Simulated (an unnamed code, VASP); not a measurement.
HfH2: VASP beside the unnamed code

The input INCAR:

```
ALGO = Normal ; EDIFF = 1E-6
ENCUT = 520 ; GGA = CA
ISIF = 2 ; ISMEAR = 0
LASPH = True ; LCHARG = False
LREAL = False ; LWAVE = False
NBANDS = 13 ; NELM = 100
PREC = Accurate ; SIGMA = 0.15
```

KPOINTS

```
k-points
0
Gamma
  22 22 22
```

POSCAR

```
HfH2
1.0
   -1.5933767088      1.5933767088      2.5972773361
    1.5933767088     -1.5933767088      2.5972773361
    1.5933767088      1.5933767088     -2.5972773361
Hf H
1 2
Direct
    0.0000000000      0.0000000000      0.0000000000
    0.7500000000      0.2500000000      0.5000000000
    0.2500000000      0.7500000000      0.5000000000
```

Input for the unnamed code:

```yaml
crystal:
  lattice:
    - [-1.5933767088, 1.5933767088, 2.5972773361]
    - [1.5933767088, -1.5933767088, 2.5972773361]
    - [1.5933767088, 1.5933767088, -2.5972773361]
  atoms:
    - { symbol: Hf, position: [0.0, 0.0, 0.0] }
    - { symbol: H, position: [0.75, 0.25, 0.5] }
    - { symbol: H, position: [0.25, 0.75, 0.5] }
basis:
  ecutwfc: 420
kpoints:
  mp_grid: { grid: [22, 22, 22] }
hamiltonian:
  xc: lda
scf:
  occupations: { method: gaussian, width: 0.15 }
output:
  forces: true
  stress: true
  eigenvalues: true
```

Alike in both runs: task single point; functional LDA; k mesh 22 × 22 × 22; occupations gaussian, width 0.15 eV; no spin polarisation.

|  | VASP | unnamed code |
| --- | --- | --- |
| version | VASP 6.6.1 | unnamed code |
| potentials or method | VASP PAW LDA potentials, release 64 (Hf_pv, H) | scalar-relativistic, plane waves, PAW |
| plane-wave cutoff (eV) | 520 | 420 |
| valence electrons in the cell | 12 | 28 |

|  | VASP | unnamed code | unnamed code less VASP |
| --- | --- | --- | --- |
| gap on the k mesh at the Fermi level (eV) | none | none | - |
| pressure (GPa) | -8.3 | -8.2 | +0.11 |
| traceless stress, the component that is largest in VASP (GPa) | -1.45 | -1.43 | +0.023 |

LDA's correlation is that of Perdew and Zunger in VASP and of Perdew and Wang (1992) in the unnamed code. A gap of «none» marks a metal or a gap that the smearing closes. VASP's potentials hold 12 valence electrons a cell and the unnamed code's 28, so a difference there can come from the potentials and not from the codes.

Neither program's run includes spin-orbit coupling.
